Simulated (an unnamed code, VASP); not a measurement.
**Two plane-wave programs on GaN**

File INCAR:

```
ALGO = Normal ; AMIX = 0.1
AMIX_MAG = 0.4 ; BMIX = 1E-4
BMIX_MAG = 1E-4 ; DIPOL = 0.5 0.5 0.500
EDIFF = 1E-6 ; ENCUT = 640
GGA = PE ; GGA_COMPAT = False
IDIPOL = 3 ; ISIF = 2
ISMEAR = 0 ; LASPH = True
LCHARG = False ; LDIPOL = True
LREAL = False ; LWAVE = False
NBANDS = 56 ; NELM = 300
NELMDL = -8 ; PREC = Accurate
SIGMA = 0.05
```

File KPOINTS:

```
k-points
0
Gamma
  1 1 1
```

File POSCAR:

```
GaN
1.0
    3.2162589223      0.0000000000      0.0000000000
   -1.6081294611      2.7853619318      0.0000000000
    0.0000000000      0.0000000000     26.1607737570
N Ga
5 5
Direct
    0.0000000000      0.0000000000      0.2866887681
    0.3333333333      0.6666666667      0.3870705243
    0.6666666667      0.3333333333      0.4874522805
    0.0000000000      0.0000000000      0.5878340367
    0.3333333333      0.6666666667      0.6882157929
    0.3333333333      0.6666666667      0.3117842071
    0.6666666667      0.3333333333      0.4121659633
    0.0000000000      0.0000000000      0.5125477195
    0.3333333333      0.6666666667      0.6129294757
    0.6666666667      0.3333333333      0.7133112319
```

Input for the unnamed code:

```yaml
crystal:
  lattice:
    - [3.2162589223, 0.0, 0.0]
    - [-1.6081294611, 2.7853619318, 0.0]
    - [0.0, 0.0, 26.160773757]
  atoms:
    - { symbol: "N", position: [0.0, 0.0, 0.2866887681] }
    - { symbol: Ga, position: [0.3333333333, 0.6666666667, 0.3117842071] }
    - { symbol: "N", position: [0.3333333333, 0.6666666667, 0.3870705243] }
    - { symbol: Ga, position: [0.6666666667, 0.3333333333, 0.4121659633] }
    - { symbol: "N", position: [0.6666666667, 0.3333333333, 0.4874522805] }
    - { symbol: Ga, position: [0.0, 0.0, 0.5125477195] }
    - { symbol: "N", position: [0.0, 0.0, 0.5878340367] }
    - { symbol: Ga, position: [0.3333333333, 0.6666666667, 0.6129294757] }
    - { symbol: "N", position: [0.3333333333, 0.6666666667, 0.6882157929] }
    - { symbol: Ga, position: [0.6666666667, 0.3333333333, 0.7133112319] }
basis:
  ecutwfc: 420
kpoints:
  mp_grid: { grid: [1, 1, 1] }
hamiltonian:
  xc: pbe
scf:
  occupations: { method: gaussian, width: 0.05 }
output:
  forces: true
  stress: true
  eigenvalues: true
efield:
  axis: 3
  dipole_correction: true
  ramp_width: 0.04
```

Alike in both runs: task single point; functional PBE; k mesh 1 × 1 × 1; occupations gaussian, width 0.05 eV; no spin polarisation.

|  | VASP | unnamed code |
| --- | --- | --- |
| version | VASP 6.6.1 | unnamed code |
| potentials or method | VASP PAW PBE potentials, release 64 (N, Ga_d) | scalar-relativistic, plane waves, PAW |
| plane-wave cutoff (eV) | 640 | 420 |
| valence electrons in the cell | 90 | 90 |

```csv
,VASP,unnamed code,unnamed code less VASP
gap on the k mesh at the Fermi level (eV),0.07,0.07,0.000
least direct gap on the mesh (eV),0.07,0.07,0.000
rms of the force components (eV/Å),0.714,0.719,+0.0045
```

The functional is the same, so the differences come from potentials, cutoffs and numerics. The unnamed code's warnings: vacuum below fermi.

Run times:

- unnamed code: 8 s of wall time on 1 thread of an Intel Xeon Platinum 8259CL (Skylake/Cascade Lake), started by `dft run input.yaml --threads 1 --pin off --max-ram 2560MiB --backend cpu --events-out ev --progress --plain --runs-dir out`.

Each run was timed once on a host shared with other jobs, which can slow it. A time includes anything else that the run computed. The unnamed code was a development build. These times show the scale of the cost.
